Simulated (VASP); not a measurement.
Write the native input for VASP 6.6.1 that does the following.

| Quantity | Value |
| --- | --- |
| Task | single point |
| Functional | PBEsol |
| Potentials or basis | VASP PAW PBE potentials, release 64 (V_sv, N) |
| Cutoff | 600 eV |
| k mesh | 17 × 17 × 17 |
| Occupations | fermi-dirac, width 0.1 eV |
| Spin | no spin polarisation |
| Dipole correction | no |
| Further INCAR settings | ALGO = Normal; EDIFF = 1e-06; NBANDS = 16 |

The structure of VN (rocksalt type) lies in POSCAR:

```
VN
1.0
    0.0000000000      1.7556118546      1.7556118546
    1.7556118546      0.0000000000      1.7556118546
    1.7556118546      1.7556118546      0.0000000000
V N
1 1
Direct
    0.0000000000      0.0000000000      0.0000000000
    0.5000000000      0.5000000000      0.5000000000
```

This cell differs from its parent crystal: volume scaled by 0.64.

One way to write it, as run:

INCAR

```
SYSTEM = VN
  PREC = Accurate
  ENCUT = 600
  EDIFF = 1E-6
  ISMEAR = -1
  SIGMA = 0.1
  LREAL = .FALSE.
  LASPH = .TRUE.
  NELM = 120
  ALGO = Normal
  ISIF = 2
  LWAVE = .FALSE.
  LCHARG = .FALSE.
  GGA = PS
  NBANDS = 16
  GGA_COMPAT = .FALSE.
```

KPOINTS

```
regular mesh
0
G
  17 17 17
  0 0 0
```

Potentials or basis: VASP PAW PBE potentials, release 64 (V_sv, N).

Launch:

```sh
$ cat potpaw_PBE.64/V_sv/POTCAR potpaw_PBE.64/N/POTCAR > POTCAR
$ mpirun -np 1 vasp_std > vasp.out
```

Results of the run:

| Quantity | Value |
| --- | --- |
| Pressure | 395.7 GPa |
| Band gap on the k mesh | zero (band 9 reaches 21.86 eV, above the bottom of band 10 at 17.40 eV) |

Caveat: the PAW data sets were made with another functional, which shifts forces and pressure a little; the run has no spin polarisation.

Run time: 14 s on 1 thread of Intel(R) Xeon(R) 6975P-C (Granite Rapids), on a shared host, peak memory 0.15 GiB.
